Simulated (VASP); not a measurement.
# KLuTe2 (P1) in VASP: single point with r2SCAN

Aim: the single point of KLuTe2 with r2SCAN.

Everything below comes from runs of VASP 6.6.1. Logs are shortened: lines on timing, memory, paths and dates and some standing lists are left out, and cuts for length are marked.

**1. The cell of the first run**

The typed cell holds 4 atoms: a = 4.190 Å, b = 4.215 Å, c = 8.472 Å, α = 106.11°, β = 88.57°, γ = 120.07°.

**2. Single point, r2SCAN**

Input file POSCAR:

```
KLuTe2
1.0
    4.1897600700     -0.0096021800      0.0520060800
   -2.1031964200      3.6522877400     -0.0629846000
    0.1046761900     -2.5130525700      8.0902606300
Te Lu K
2 1 1
Direct
    0.2317940000      0.4625650000      0.6972820000
    0.7531670000      0.5311070000      0.3004760000
    0.5142970000      0.0090530000      0.4996700000
    0.0116220000      0.9925130000      0.9972860000
```

Input file INCAR.step1:

```
SYSTEM = KLuTe2
PREC = Accurate ; ENCUT = 520
ISMEAR = -5 ; SIGMA = 0.2481
LREAL = .False. ; LASPH = .True.
NELM = 100 ; GGA = PE
ALGO = Normal ; EDIFF = 1E-4
LWAVE = .True. ; LCHARG = .False.
```

Input file INCAR.step2:

```
SYSTEM = KLuTe2
PREC = Accurate ; ENCUT = 520
EDIFF = 1E-6 ; ISMEAR = 0
SIGMA = 0.2481 ; LREAL = .False.
LASPH = .True. ; NELM = 100
ALGO = Normal ; ISIF = 2
LWAVE = .False. ; LCHARG = .False.
METAGGA = R2SCAN ; LMIXTAU = .True.
LORBIT = 11 ; ISTART = 1
```

Input file KPOINTS:

```
Automatic mesh
0
Gamma
  5 5 3
  0 0.5 0.5
```

Potentials or basis: VASP PAW PBE potentials, release 64 (Te, Lu, K_sv).

Launch:

```sh
$ cat potpaw_PBE.64/Te/POTCAR potpaw_PBE.64/Lu/POTCAR potpaw_PBE.64/K_sv/POTCAR > POTCAR
$ cp INCAR.step1 INCAR
$ mpirun -np 1 vasp_std > vasp.out
$ cp INCAR.step2 INCAR
$ mpirun -np 1 vasp_std > vasp.out
```

OUTCAR:

```text
SYSTEM = KLuTe2
   PREC = Accurate
   ENCUT = 520
   EDIFF = 1E-6
   ISMEAR = 0
   LREAL = .False.
   LASPH = .True.
   NELM = 100
   ISIF = 2
   METAGGA = R2SCAN
   LORBIT = 11
   ISTART = 1

 ion  position               nearest neighbor table
   1  0.232  0.463  0.697-   3 2.87   3 2.87   3 2.97   4 3.33   4 3.47   4 3.48
   2  0.753  0.531  0.300-   3 2.82   3 2.91   3 3.00   4 3.39   4 3.47   4 3.48
   3  0.514  0.009  0.500-   2 2.82   1 2.87   1 2.87   2 2.91   1 2.97   2 3.00
   4  0.012  0.993  0.997-   1 3.33   2 3.39   2 3.47   1 3.47   2 3.48   1 3.48

  LATTYP: Found a triclinic cell.
 ALAT       =     7.2953672039
 B/A-ratio  =     0.5754307822
 C/A-ratio  =     1.7032626444
 COS(alpha) =     0.0019444513
 COS(beta)  =     0.3814244378
 COS(gamma) =     0.8665701119

  Lattice vectors:

 A1 = (   0.0166327700,  -7.2949733000,   0.0739631200)
 A2 = (  -2.0865636500,  -3.6426855600,   0.0109785200)
 A3 = (   8.2914767200,  -4.8011250900,  -7.9122853500)

Analysis of symmetry for initial positions (statically):
=====================================================================
 Subroutine PRICEL returns:
 Original cell was already a primitive cell.

 Routine SETGRP: Setting up the symmetry group for a
 triclinic supercell.

 Subroutine GETGRP returns: Found  1 space group operations
 (whereof  1 operations were pure point group operations)
 out of a pool of  2 trial point group operations.

The static configuration has the point symmetry C_1 .

Analysis of symmetry for dynamics (positions and initial velocities):
=====================================================================
 Subroutine PRICEL returns:
 Original cell was already a primitive cell.

 Routine SETGRP: Setting up the symmetry group for a
 triclinic supercell.

 Subroutine GETGRP returns: Found  1 space group operations
 (whereof  1 operations were pure point group operations)
 out of a pool of  2 trial point group operations.

The dynamic configuration has the point symmetry C_1 .

 Subroutine INISYM returns: Found  1 space group operations
 (whereof  1 operations are pure point group operations),
 and found     1 'primitive' translations

----------------------------------------------------------------------------------------

                                     Primitive cell

  volume of cell :     123.2274

  direct lattice vectors                    reciprocal lattice vectors
     4.189760070 -0.009602180  0.052006080     0.238499595  0.138027901  0.039789341
    -2.103196420  3.652287740 -0.062984600    -0.000430179  0.275026637  0.085436237
     0.104676190 -2.513052570  8.090260630    -0.001536480  0.001253872  0.124014778

  length of vectors
     4.190093827  4.215045430  8.472231547     0.278418660  0.287991644  0.124030634

  position of ions in fractional coordinates (direct lattice)
     0.231794000  0.462565000  0.697282000
     0.753167000  0.531107000  0.300476000
     0.514297000  0.009053000  0.499670000
     0.011622000  0.992513000  0.997286000

  ion indices of the primitive-cell ions
   primitive index   ion index
                 1           1
                 2           2
                 3           3
                 4           4

----------------------------------------------------------------------------------------

 KPOINTS: Automatic mesh

Automatic generation of k-mesh.
 Grid dimensions read from file:
 generate k-points for:    5    5    3

 Generating k-lattice:

  Cartesian coordinates                     Fractional coordinates (reciprocal lattice)
     0.047699919  0.027605580  0.007957868     0.200000000 -0.000000000  0.000000000
    -0.000086036  0.055005327  0.017087247    -0.000000000  0.200000000 -0.000000000
    -0.000512160  0.000417957  0.041338259    -0.000000000  0.000000000  0.333333333

  Length of vectors
     0.055683732  0.057598329  0.041343545

  Shift w.r.t. Gamma in fractional coordinates (k-lattice)
     0.000000000  0.500000000  0.500000000

 Subroutine IBZKPT returns following result:
 ===========================================

 Found     38 irreducible k-points:

 Following reciprocal coordinates:
            Coordinates               Weight
  0.000000  0.100000  0.166667      2.000000
  0.200000  0.100000  0.166667      2.000000
  0.400000  0.100000  0.166667      2.000000
 -0.400000  0.100000  0.166667      2.000000
 -0.200000  0.100000  0.166667      2.000000
  0.000000  0.300000  0.166667      2.000000
[... 16 lines left out ...]
  0.400000 -0.100000  0.166667      2.000000
 -0.400000 -0.100000  0.166667      2.000000
 [... further k-points ...]
   k-points           NKPTS =     38   k-points in BZ     NKDIM =     38   number of bands    NBANDS=     27
   number of dos      NEDOS =    301   number of ions     NIONS =      4
   total plane-waves  NPLWV =  65536
   dimension x,y,z NGX =    32 NGY =   32 NGZ =   64
   dimension x,y,z NGXF=    64 NGYF=   64 NGZF=  128
   ions per type =               2   1   1
   NGX,Y,Z   is equivalent  to a cutoff of  12.70, 12.62, 12.56 a.u.
   NGXF,Y,Z  is equivalent  to a cutoff of  25.39, 25.24, 25.12 a.u.
 SYSTEM =  KLuTe2
   PREC   = accura    normal or accurate (medium, high low for compatibility)
   ISTART =      1    job   : 0-new  1-cont  2-samecut
   ICHARG =      0    charge: 1-file 2-atom 10-const
   ISPIN  =      1    spin polarized calculation?
   LNONCOLLINEAR =      F non collinear calculations
   LSORBIT =      F    spin-orbit coupling
   LASPH  =      T    aspherical Exc in radial PAW
   ENCUT  =  520.0 eV  38.22 Ry    6.18 a.u.   7.79  7.84 15.75*2*pi/ulx,y,z
   NELM   =    100;   NELMIN=  2; NELMDL=  0     # of ELM steps
   EDIFF  = 0.1E-05   stopping-criterion for ELM
   LREAL  =      F    real-space projection
   EDIFFG = 0.1E-04   stopping-criterion for IOM
   NSW    =      0    number of steps for IOM
   IBRION =     -1    ionic relax: 0-MD 1-quasi-New 2-CG
   NFREE  =      0    steps in history (QN), initial steepest desc. (CG)
   ISIF   =      2    stress and relaxation
   ISYM   =      2    0-nonsym 1-usesym 2-fastsym
   POTIM  = 0.5000    time-step for ionic-motion
   TEBEG  =    0.0;   TEEND  =   0.0 temperature during run
   PSTRESS=    0.0 pullay stress
   NELECT =      46.0000    total number of electrons
   NUPDOWN=      -1.0000    fix difference up-down
   EMIN   =  10.00;   EMAX   =-10.00  energy-range for DOS
   EFERMI =   0.00;   METHOD = LEGACY
   ISMEAR =     0;   SIGMA  =   0.25  broadening in eV -4-tet -1-fermi 0-gaus
   EFERMI_NEDOS =   21; number of points for ismear=-14 and -15
   IALGO  =     38    algorithm
   IMIX   =      4    mixing-type and parameters
     AMIX     =   0.40;   BMIX     =  1.00
     AMIX_MAG =   1.60;   BMIX_MAG =  1.00
  volume/ion in A,a.u.               =      30.81       207.89
  Fermi-wavevector in a.u.,A,eV,Ry     =   1.178759  2.227532 18.904928  1.389473
  Thomas-Fermi vector in A             =   2.315082
   LORBIT       =     11    0 simple, 1 ext, 2 COOP (PROOUT), +10 PAW based schemes
   METAGGA = R2SCAN    functional components
   LHFCALC =     F    Hartree Fock is set to
   AEXX    =    0.0000 exact exchange contribution
   IVDW    =     0    specifies the selected vdW correction
   LEPSILON=     F    determine dielectric tensor
   LRPA    =     F    only Hartree local field effects (RPA)
 non-spin polarized calculation
 Gauss-broadening in eV      SIGMA  =   0.25
  energy-cutoff  :      520.00
  volume of cell :      123.23
 maximum number of plane-waves:      3331
   NGX = 15   NGY = 15   NGZ = 31

 number of electron      45.9999998 magnetization

 Free energy of the ion-electron system (eV)
  ---------------------------------------------------
  ext. energy  EPLUGINS =         0.00000000
  ---------------------------------------------------
  free energy    TOTEN  =      -100.82256611 eV

  energy without entropy =     -100.82256597  energy(sigma->0) =     -100.82256604

 E-fermi :   4.3392     XC(G=0):  -9.6504

 val. band max:        3.5100988485   @ k =  -0.0000  -0.1000   0.1667
 cond. band min:       5.1597281340   @ k =   0.0000   0.5000   0.1667
 fundamental gap:      1.6496292856
 Fermi energy:         4.3391537564

 k-point     1 :       0.0000    0.1000    0.1667
  band No.  band energies     occupation
      1     -54.0129      2.00000
      2     -27.9904      2.00000
      3     -24.0797      2.00000
      4     -24.0556      2.00000
      5     -24.0473      2.00000
      6     -10.7945      2.00000
[... 19 lines left out ...]
     26       6.6491      0.00000
     27       7.7515      0.00000

 k-point     2 :       0.2000    0.1000    0.1667
  band No.  band energies     occupation
      1     -54.0122      2.00000
      2     -27.9847      2.00000
      3     -24.0868      2.00000
      4     -24.0729      2.00000
      5     -24.0555      2.00000
      6     -10.8008      2.00000
[... 19 lines left out ...]
     26       7.6585      0.00000
     27       7.9993      0.00000

 k-point     3 :       0.4000    0.1000    0.1667
  band No.  band energies     occupation
      1     -54.0115      2.00000
      2     -27.9789      2.00000
      3     -24.1188      2.00000
      4     -24.0703      2.00000
      5     -24.0591      2.00000
      6     -10.8823      2.00000
[... 594 lines left out ...]
      1     -54.0117      2.00000
      2     -27.9810      2.00000
      3     -24.1079      2.00000
      4     -24.0665      2.00000
      5     -24.0620      2.00000
      6     -10.8527      2.00000
[... 19 lines left out ...]
     26       7.7236      0.00000
     27       7.9888      0.00000

 k-point    24 :      -0.4000   -0.1000    0.1667
  band No.  band energies     occupation
      1     -54.0115      2.00000
      2     -27.9789      2.00000
      3     -24.1188      2.00000
      4     -24.0703      2.00000
      5     -24.0591      2.00000
      6     -10.8828      2.00000
[... 19 lines left out ...]
     26       7.6805      0.00000
     27       7.9411      0.00000

 [... further k-points ...]

------------------------ aborting loop because EDIFF is reached ----------------------------------------

  FORCE on cell =-STRESS in cart. coord.  units (eV):
  Direction    XX          YY          ZZ          XY          YZ          ZX
  --------------------------------------------------------------------------------------
  -------------------------------------------------------------------------------------
  Total        6.3484124      5.0636938      4.7129484     -0.5997899      1.0060998     -1.2510118
  in kB       82.5407785     65.8371256     61.2768050     -7.7983473     13.0811065    -16.2654036
  external PRESSURE =      69.8849031 kB  Pullay stress =       0.0000000 kB

 VOLUME and BASIS-vectors are now :
 -----------------------------------------------------------------------------
  energy-cutoff  :      520.00
  volume of cell :      123.23
      direct lattice vectors                 reciprocal lattice vectors
     4.189760070 -0.009602180  0.052006080     0.238499595  0.138027901  0.039789341
    -2.103196420  3.652287740 -0.062984600    -0.000430179  0.275026637  0.085436237
     0.104676190 -2.513052570  8.090260630    -0.001536480  0.001253872  0.124014778

 POSITION                                       TOTAL-FORCE (eV/Angst)
 -----------------------------------------------------------------------------------
      0.07129     -0.06511      5.62411        -0.034638      0.304315      1.212371
      2.07002      1.17741      2.43665         0.652125     -0.114075     -1.225919
      2.18804     -1.22757      4.06864        -0.473677     -0.218127     -0.046073
     -1.93436      1.11860      8.00640        -0.143810      0.027886      0.059621
 -----------------------------------------------------------------------------------
    total drift:                                0.000662     -0.002108     -0.000216

  FREE ENERGIE OF THE ION-ELECTRON SYSTEM (eV)
  ---------------------------------------------------
  free  energy   TOTEN  =      -100.8225661052 eV

  energy  without entropy=     -100.8225659707  energy(sigma->0) =     -100.82256604

 total charge

# of ion       s       p       d       f       tot
--------------------------------------------------
    1        1.350   2.260   0.017   0.000   3.627
    2        1.350   2.256   0.017   0.000   3.622
    3        2.221   6.095   0.839  14.013  23.168
    4        1.964   5.682   0.035   0.000   7.680
--------------------------------------------------
tot          6.883  16.293   0.907  14.013  38.097
```

It took 6.4 min on 1 thread of Intel Xeon Platinum 8488C (Sapphire Rapids), shared host; peak memory 0.36 GiB.

What came out:

| Quantity | Value |
| --- | --- |
| Free energy | -100.8226 eV |
| Pressure | 7.0 GPa |
| Largest force | 1.393 eV/Å |
| Band gap on the k mesh | 1.65 eV (least direct gap 2.51 eV) |
| Valence electrons inside the program's atomic spheres | Te 3.63, 3.62; Lu 23.17; K 7.68 |

Forces on the atoms (eV/Å):
```
Te  -0.035  0.304  1.212
Te   0.652 -0.114 -1.226
Lu  -0.474 -0.218 -0.046
K   -0.144  0.028  0.060
```

Caveat: the cell stands under pressure; the PAW data sets were made with another functional, which shifts forces and pressure a little; spin-orbit coupling is left out, which moves the levels of the heavy elements; a shifted mesh leaves out Γ, where band edges can lie. A k mesh can miss the band edges.
